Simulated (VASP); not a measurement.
# SnTe (zincblende type) (F-43m) in VASP: notebook

SnTe (zincblende type) is run at these levels: PBE, PBE+D3(BJ); tasks: single point.

All numbers are computed with VASP 6.6.1; they aren't measurements. Logs are shortened: lines on timing, memory, paths and dates and some standing lists are left out, and cuts for length are marked.

## (1) The cell of the first run

The structure is cubic, space group F-43m (No. 216). Conventional cell: a = 7.213 Å, b = 7.213 Å, c = 7.213 Å, α = 90.00°, β = 90.00°, γ = 90.00°. Sn (site symmetry -43m) has 4 Te at 3.12 Å within 4.1 Å. Te (site symmetry -43m) has 4 Sn at 3.12 Å within 4.1 Å.

## (2) Single point, PBE (46.90 Å³/atom)

Contents of INCAR:

```
PREC     = Accurate       # precision mode
ENCUT    = 520            # plane-wave cutoff, eV
EDIFF    = 1E-7           # SCF threshold, eV
ISMEAR   = -1             # smearing method
SIGMA    = 0.08           # smearing width, eV
LREAL    = False          # projectors in reciprocal space
LASPH    = True           # aspherical terms in the spheres
NELM     = 80             # most SCF steps
ALGO     = Normal         # electronic algorithm
ISIF     = 2              # what is computed and relaxed
LWAVE    = False          # write WAVECAR
LCHARG   = True           # write CHGCAR
GGA      = PE             # functional
LELF     = True           # ELF
LVHAR    = True         
NBANDS   = 17             # bands
```

Contents of KPOINTS:

```
Automatic mesh
0
Gamma
  12 12 12
```

Contents of POSCAR:

```
SnTe
1.0
    0.0000000000      3.6062798297      3.6062798297
    3.6062798297      0.0000000000      3.6062798297
    3.6062798297      3.6062798297      0.0000000000
Sn Te
1 1
Direct
    0.0000000000      0.0000000000      0.0000000000
    0.2500000000      0.2500000000      0.2500000000
```

Potentials or basis: VASP PAW PBE potentials, release 64 (Sn_d, Te).

Command:

```bash
$ cat potpaw_PBE.64/Sn_d/POTCAR potpaw_PBE.64/Te/POTCAR > POTCAR
$ mpirun -np 1 vasp_std > vasp.out
```

OUTCAR:

```text
PREC = Accurate
   ENCUT = 520
   EDIFF = 1E-7
   ISMEAR = -1
   LREAL = False
   LASPH = True
   NELM = 80
   ISIF = 2
   GGA = PE

 ion  position               nearest neighbor table
   1  0.000  0.000  0.000-   2 3.12   2 3.12   2 3.12   2 3.12
   2  0.250  0.250  0.250-   1 3.12   1 3.12   1 3.12   1 3.12

  LATTYP: Found a face centered cubic cell.
 ALAT       =     7.2125596594

  Lattice vectors:

 A1 = (   0.0000000000,   3.6062798297,   3.6062798297)
 A2 = (   3.6062798297,   0.0000000000,   3.6062798297)
 A3 = (   3.6062798297,   3.6062798297,   0.0000000000)

Analysis of symmetry for initial positions (statically):
=====================================================================
 Subroutine PRICEL returns:
 Original cell was already a primitive cell.

 Routine SETGRP: Setting up the symmetry group for a
 face centered cubic supercell.

 Subroutine GETGRP returns: Found 24 space group operations
 (whereof 24 operations were pure point group operations)
 out of a pool of 48 trial point group operations.

The static configuration has the point symmetry T_d .

Analysis of symmetry for dynamics (positions and initial velocities):
=====================================================================
 Subroutine PRICEL returns:
 Original cell was already a primitive cell.

 Routine SETGRP: Setting up the symmetry group for a
 face centered cubic supercell.

 Subroutine GETGRP returns: Found 24 space group operations
 (whereof 24 operations were pure point group operations)
 out of a pool of 48 trial point group operations.

The dynamic configuration has the point symmetry T_d .

 Subroutine INISYM returns: Found 24 space group operations
 (whereof 24 operations are pure point group operations),
 and found     1 'primitive' translations

----------------------------------------------------------------------------------------

                                     Primitive cell

  volume of cell :      93.8012

  direct lattice vectors                    reciprocal lattice vectors
     0.000000000  3.606279830  3.606279830    -0.138647033  0.138647033  0.138647033
     3.606279830  0.000000000  3.606279830     0.138647033 -0.138647033  0.138647033
     3.606279830  3.606279830  0.000000000     0.138647033  0.138647033 -0.138647033

  length of vectors
     5.100049845  5.100049845  5.100049845     0.240143706  0.240143706  0.240143706

  position of ions in fractional coordinates (direct lattice)
     0.000000000  0.000000000  0.000000000
     0.250000000  0.250000000  0.250000000

  ion indices of the primitive-cell ions
   primitive index   ion index
                 1           1
                 2           2

----------------------------------------------------------------------------------------

 KPOINTS: Automatic mesh

Automatic generation of k-mesh.
 Grid dimensions read from file:
 generate k-points for:   12   12   12

 Generating k-lattice:

  Cartesian coordinates                     Fractional coordinates (reciprocal lattice)
    -0.011553919  0.011553919  0.011553919     0.083333333  0.000000000  0.000000000
     0.011553919 -0.011553919  0.011553919     0.000000000  0.083333333  0.000000000
     0.011553919  0.011553919 -0.011553919     0.000000000  0.000000000  0.083333333

  Length of vectors
     0.020011976  0.020011976  0.020011976

  Shift w.r.t. Gamma in fractional coordinates (k-lattice)
     0.000000000  0.000000000  0.000000000

 Subroutine IBZKPT returns following result:
 ===========================================

 Found     72 irreducible k-points:

 Following reciprocal coordinates:
            Coordinates               Weight
  0.000000  0.000000  0.000000      1.000000
  0.083333  0.000000  0.000000      8.000000
  0.166667  0.000000  0.000000      8.000000
  0.250000  0.000000  0.000000      8.000000
  0.333333  0.000000  0.000000      8.000000
  0.416667  0.000000  0.000000      8.000000
[... 16 lines left out ...]
  0.500000  0.166667  0.000000     24.000000
 -0.416667  0.166667  0.000000     24.000000
 [... further k-points ...]
   k-points           NKPTS =     72   k-points in BZ     NKDIM =     72   number of bands    NBANDS=     17
   number of dos      NEDOS =    301   number of ions     NIONS =      2
   total plane-waves  NPLWV =  64000
   dimension x,y,z NGX =    40 NGY =   40 NGZ =   40
   dimension x,y,z NGXF=    80 NGYF=   80 NGZF=   80
   ions per type =               1   1
   NGX,Y,Z   is equivalent  to a cutoff of  13.04, 13.04, 13.04 a.u.
   NGXF,Y,Z  is equivalent  to a cutoff of  26.08, 26.08, 26.08 a.u.
 SYSTEM =  unknown system
   PREC   = accura    normal or accurate (medium, high low for compatibility)
   ISTART =      0    job   : 0-new  1-cont  2-samecut
   ICHARG =      2    charge: 1-file 2-atom 10-const
   ISPIN  =      1    spin polarized calculation?
   LNONCOLLINEAR =      F non collinear calculations
   LSORBIT =      F    spin-orbit coupling
   LASPH  =      T    aspherical Exc in radial PAW
   ENCUT  =  520.0 eV  38.22 Ry    6.18 a.u.   9.48  9.48  9.48*2*pi/ulx,y,z
   NELM   =     80;   NELMIN=  2; NELMDL= -5     # of ELM steps
   EDIFF  = 0.1E-06   stopping-criterion for ELM
   LREAL  =      F    real-space projection
   EDIFFG = 0.1E-05   stopping-criterion for IOM
   NSW    =      0    number of steps for IOM
   IBRION =     -1    ionic relax: 0-MD 1-quasi-New 2-CG
   NFREE  =      0    steps in history (QN), initial steepest desc. (CG)
   ISIF   =      2    stress and relaxation
   ISYM   =      2    0-nonsym 1-usesym 2-fastsym
   POTIM  = 0.5000    time-step for ionic-motion
   TEBEG  =    0.0;   TEEND  =   0.0 temperature during run
   PSTRESS=    0.0 pullay stress
   NELECT =      20.0000    total number of electrons
   NUPDOWN=      -1.0000    fix difference up-down
   EMIN   =  10.00;   EMAX   =-10.00  energy-range for DOS
   EFERMI =   0.00;   METHOD = LEGACY
   ISMEAR =    -1;   SIGMA  =   0.08  broadening in eV -4-tet -1-fermi 0-gaus
   EFERMI_NEDOS =   21; number of points for ismear=-14 and -15
   IALGO  =     38    algorithm
   IMIX   =      4    mixing-type and parameters
     AMIX     =   0.40;   BMIX     =  1.00
     AMIX_MAG =   1.60;   BMIX_MAG =  1.00
  volume/ion in A,a.u.               =      46.90       316.50
  Fermi-wavevector in a.u.,A,eV,Ry     =   0.978022  1.848194 13.014347  0.956528
  Thomas-Fermi vector in A             =   2.108765
   LORBIT       =      0    0 simple, 1 ext, 2 COOP (PROOUT), +10 PAW based schemes
   GGA     = PE    functional components
   LHFCALC =     F    Hartree Fock is set to
   AEXX    =    0.0000 exact exchange contribution
   IVDW    =     0    specifies the selected vdW correction
   LEPSILON=     F    determine dielectric tensor
   LRPA    =     F    only Hartree local field effects (RPA)
 non-spin polarized calculation
  energy-cutoff  :      520.00
  volume of cell :       93.80
 maximum number of plane-waves:      2565
 NGX is ok and might be reduce to    40

 number of electron      20.0000001 magnetization

 Free energy of the ion-electron system (eV)
  ---------------------------------------------------
  ext. energy  EPLUGINS =         0.00000000
  ---------------------------------------------------
  free energy    TOTEN  =        -7.06672727 eV

  energy without entropy =       -7.06073274  energy(sigma->0) =       -7.06373001

 E-fermi :   3.2786     XC(G=0):  -7.4634

 val. band max:        3.2464658586   @ k =  -0.2500   0.5000   0.2500
 cond. band min:       3.3260821296   @ k =   0.5000   0.5000   0.0000
 fundamental gap:      0.0796162710
 Fermi energy:         3.2785591807

 k-point     1 :       0.0000    0.0000    0.0000
  band No.  band energies     occupation
      1     -18.5934      2.00000
      2     -18.5934      2.00000
      3     -18.5934      2.00000
      4     -18.5845      2.00000
      5     -18.5845      2.00000
      6      -8.3382      2.00000
[... 9 lines left out ...]
     16       9.6498      0.00000
     17      10.8244      0.00000

 k-point     2 :       0.0833    0.0000    0.0000
  band No.  band energies     occupation
      1     -18.5935      2.00000
      2     -18.5933      2.00000
      3     -18.5933      2.00000
      4     -18.5845      2.00000
      5     -18.5845      2.00000
      6      -8.3082      2.00000
[... 9 lines left out ...]
     16       9.4266      0.00000
     17      10.6359      0.00000

 k-point     3 :       0.1667    0.0000    0.0000
  band No.  band energies     occupation
      1     -18.5937      2.00000
      2     -18.5930      2.00000
      3     -18.5930      2.00000
      4     -18.5845      2.00000
      5     -18.5845      2.00000
      6      -8.2226      2.00000
[... 9 lines left out ...]
     16       9.1485      0.00000
     17      10.3574      0.00000

 k-point     4 :       0.2500    0.0000    0.0000
  band No.  band energies     occupation
      1     -18.5940      2.00000
      2     -18.5927      2.00000
      3     -18.5927      2.00000
      4     -18.5845      2.00000
      5     -18.5845      2.00000
      6      -8.0958      2.00000
[... 9 lines left out ...]
     16       9.0794      0.00000
     17      10.3909      0.00000

 k-point     5 :       0.3333    0.0000    0.0000
  band No.  band energies     occupation
      1     -18.5943      2.00000
      2     -18.5924      2.00000
      3     -18.5924      2.00000
      4     -18.5844      2.00000
      5     -18.5844      2.00000
      6      -7.9547      2.00000
[... 9 lines left out ...]
     16       9.2890      0.00000
     17      10.5945      0.00000

 k-point     6 :       0.4167    0.0000    0.0000
  band No.  band energies     occupation
      1     -18.5946      2.00000
      2     -18.5921      2.00000
      3     -18.5921      2.00000
      4     -18.5843      2.00000
      5     -18.5843      2.00000
      6      -7.8395      2.00000
[... 9 lines left out ...]
     16       9.7448      0.00000
     17      10.0760      0.00000

 k-point     7 :       0.5000    0.0000    0.0000
  band No.  band energies     occupation
      1     -18.5947      2.00000
      2     -18.5921      2.00000
      3     -18.5921      2.00000
      4     -18.5843      2.00000
      5     -18.5843      2.00000
      6      -7.7943      2.00000
[... 9 lines left out ...]
     16      10.1180      0.00000
     17      10.1180      0.00000

 k-point     8 :       0.0833    0.0833    0.0000
  band No.  band energies     occupation
      1     -18.5936      2.00000
      2     -18.5932      2.00000
      3     -18.5932      2.00000
      4     -18.5846      2.00000
      5     -18.5845      2.00000
      6      -8.2981      2.00000
[... 9 lines left out ...]
     16       9.7176      0.00000
     17      10.9659      0.00000
[... 203 lines left out ...]
      1     -18.5942      2.00000
      2     -18.5927      2.00000
      3     -18.5927      2.00000
      4     -18.5847      2.00000
      5     -18.5843      2.00000
      6      -8.1829      2.00000
[... 9 lines left out ...]
     16       9.9203      0.00000
     17      11.3885      0.00000

 k-point    20 :       0.2500    0.1667    0.0000
  band No.  band energies     occupation
      1     -18.5946      2.00000
      2     -18.5924      2.00000
      3     -18.5923      2.00000
      4     -18.5847      2.00000
      5     -18.5842      2.00000
      6      -8.0865      2.00000
[... 9 lines left out ...]
     16       9.9530      0.00000
     17      11.2873      0.00000

 k-point    21 :       0.3333    0.1667    0.0000
  band No.  band energies     occupation
      1     -18.5949      2.00000
      2     -18.5921      2.00000
      3     -18.5920      2.00000
      4     -18.5847      2.00000
      5     -18.5842      2.00000
      6      -7.9595      2.00000
[... 9 lines left out ...]
     16      10.0453      0.00000
     17      11.2151      0.00000

 k-point    22 :       0.4167    0.1667    0.0000
  band No.  band energies     occupation
      1     -18.5950      2.00000
      2     -18.5919      2.00000
      3     -18.5917      2.00000
      4     -18.5847      2.00000
      5     -18.5841      2.00000
      6      -7.8320      2.00000
[... 9 lines left out ...]
     16      10.3104      0.00000
     17      10.8041      0.00000

 k-point    23 :       0.5000    0.1667    0.0000
  band No.  band energies     occupation
      1     -18.5950      2.00000
      2     -18.5918      2.00000
      3     -18.5916      2.00000
      4     -18.5846      2.00000
      5     -18.5842      2.00000
      6      -7.7447      2.00000
[... 9 lines left out ...]
     16      10.2199      0.00000
     17      10.4650      0.00000

 k-point    24 :      -0.4167    0.1667    0.0000
  band No.  band energies     occupation
      1     -18.5949      2.00000
      2     -18.5918      2.00000
      3     -18.5917      2.00000
      4     -18.5845      2.00000
      5     -18.5843      2.00000
      6      -7.7327      2.00000
[... 9 lines left out ...]
     16       9.7388      0.00000
     17      10.6824      0.00000

 [... further k-points ...]

------------------------ aborting loop because EDIFF is reached ----------------------------------------

  FORCE on cell =-STRESS in cart. coord.  units (eV):
  Direction    XX          YY          ZZ          XY          YZ          ZX
  --------------------------------------------------------------------------------------
  -------------------------------------------------------------------------------------
  Total       -0.0001734     -0.0001734     -0.0001734      0.0000000      0.0000000      0.0000000
  in kB       -0.0029619     -0.0029619     -0.0029619      0.0000000      0.0000000      0.0000000
  external PRESSURE =      -0.0029619 kB  Pullay stress =       0.0000000 kB

 VOLUME and BASIS-vectors are now :
 -----------------------------------------------------------------------------
  energy-cutoff  :      520.00
  volume of cell :       93.80
      direct lattice vectors                 reciprocal lattice vectors
     0.000000000  3.606279830  3.606279830    -0.138647033  0.138647033  0.138647033
     3.606279830  0.000000000  3.606279830     0.138647033 -0.138647033  0.138647033
     3.606279830  3.606279830  0.000000000     0.138647033  0.138647033 -0.138647033

 POSITION                                       TOTAL-FORCE (eV/Angst)
 -----------------------------------------------------------------------------------
      0.00000      0.00000      0.00000         0.000000      0.000000     -0.000000
      1.80314      1.80314      1.80314        -0.000000     -0.000000      0.000000
 -----------------------------------------------------------------------------------
    total drift:                               -0.000000     -0.000000     -0.000000

  FREE ENERGIE OF THE ION-ELECTRON SYSTEM (eV)
  ---------------------------------------------------
  free  energy   TOTEN  =        -7.0667272750 eV

  energy  without entropy=       -7.0607327366  energy(sigma->0) =       -7.06373001
```

It took 1.8 min on 1 thread of Intel Xeon Platinum 8259CL at 2.50GHz (Skylake/Cascade Lake), shared host; peak memory 0.31 GiB.

Results:

```
Free energy            : -7.0667 eV
Pressure               : 0.0 GPa
Band gap on the k mesh : 0.08 eV (least direct gap 0.79 eV)
```

Caveat: semilocal functionals underestimate gaps, and a narrow one can read as zero; spin-orbit coupling is left out, which moves the levels of the heavy elements. A k mesh can miss the band edges.

## (3) Single point, PBE+D3(BJ)

Contents of INCAR:

```
SYSTEM = SnTe
ALGO = Normal
EDIFF = 1E-6
ENCUT = 520
GGA = PE
ISIF = 2
ISMEAR = -1
IVDW = 12
LASPH = .True.
LCHARG = .False.
LREAL = .False.
LWAVE = .False.
NBANDS = 17
NELM = 100
PREC = Accurate
SIGMA = 0.08
```

Contents of KPOINTS:

```
k-points
0
Gamma
  12 12 12
  0 0 0
```

POSCAR is that of step 2.

Potentials or basis: VASP PAW PBE potentials, release 64 (Sn_d, Te).

Command:

```bash
$ cat potpaw_PBE.64/Sn_d/POTCAR potpaw_PBE.64/Te/POTCAR > POTCAR
$ mpirun -np 1 vasp_std > vasp.out
```

Wall time 94 s (1 thread of Intel Xeon Platinum 8259CL at 2.50GHz (Skylake/Cascade Lake), shared host); peak memory 0.32 GiB.

The run converged. Its results:

* Free energy: -7.6086 eV
* Pressure: -1.0 GPa
* Band gap on the k mesh: 0.08 eV (least direct gap 0.79 eV)
* Dispersion energy per atom: -0.271 eV

Levels at points of the mesh, in eV from the valence-band top:
```
           k point  band 7  band 8  band 9  band 10  band 11  band 12  band 13  band 14
(0.00, 0.00, 0.00)   -5.21   -1.98   -1.98    -1.98     0.97     0.97     0.97     4.09
(0.50, 0.00, 0.00)   -7.04   -2.51   -2.51    -2.08     1.78     1.78     3.38     5.64
(0.50, 0.50, 0.00)   -7.41   -3.17   -3.17    -0.71     0.08     3.86     3.86     5.39
```

Caveat: semilocal functionals underestimate gaps, and a narrow one can read as zero; spin-orbit coupling is left out, which moves the levels of the heavy elements. A k mesh can miss the band edges.
